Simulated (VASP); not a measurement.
ZrC:

```
CELL_PARAMETERS angstrom
3.39148 0.00000 0.00000
-1.69574 2.93710 0.00000
0.00000 0.00000 5.29005
ATOMIC_POSITIONS crystal
Zr 0.33333 0.66667 0.25000
Zr 0.66667 0.33333 0.75000
C 0.00000 0.00000 0.00000
C 0.00000 0.00000 0.50000
```

```yaml
Program: VASP 6.6.1
Task: relaxation of cell and atoms
Functional: PBEsol
Potentials_or_basis: VASP PAW PBE potentials, release 64 (Zr_sv, C)
Cutoff: 600 eV
k_mesh: 16 × 16 × 9
Occupations: methfessel-paxton, width 0.05 eV
Spin: no spin polarisation
```

At the start: pressure -7.6 GPa; volume 13.17 Å³/atom.

Q: Where does the relaxation end?

A: Over 3 steps the energy falls by 11.1 meV/atom and the volume is 12.73 Å³/atom (-3.4 %); space group P6_3/mmc (No. 194, to 0.1 Å) before and after.

The path:
```tsv
step	energy change (eV)	largest force (eV/Å)	pressure (GPa)	volume (Å³)
1	0.0000	0.0000	-7.63	52.69
2	0.0818	0.0000	15.02	48.05
3	-0.0446	0.0000	-0.12	50.91
```

Final structure:
```yaml
crystal:
  lattice:
    - [3.35196, 0.00000, 0.00000]
    - [-1.67598, 2.90288, 0.00000]
    - [0.00000, 0.00000, 5.23193]
  atoms:
    - { symbol: Zr, position: [0.33333, 0.66667, 0.25000] }
    - { symbol: Zr, position: [0.66667, 0.33333, 0.75000] }
    - { symbol: C, position: [0.00000, 0.00000, 0.00000] }
    - { symbol: C, position: [0.00000, 0.00000, 0.50000] }
```

Caveat: the PAW data sets were made with another functional, which shifts forces and pressure a little.

Time and hardware: the PBEsol cell relaxation behind this (4 atoms in its input) took 3.1 min (wall time) on one MPI rank of Intel Xeon 6975P-C (Granite Rapids). Launch command: `mpirun -np 1 vasp_std > vasp.out`. The host was shared with other jobs.
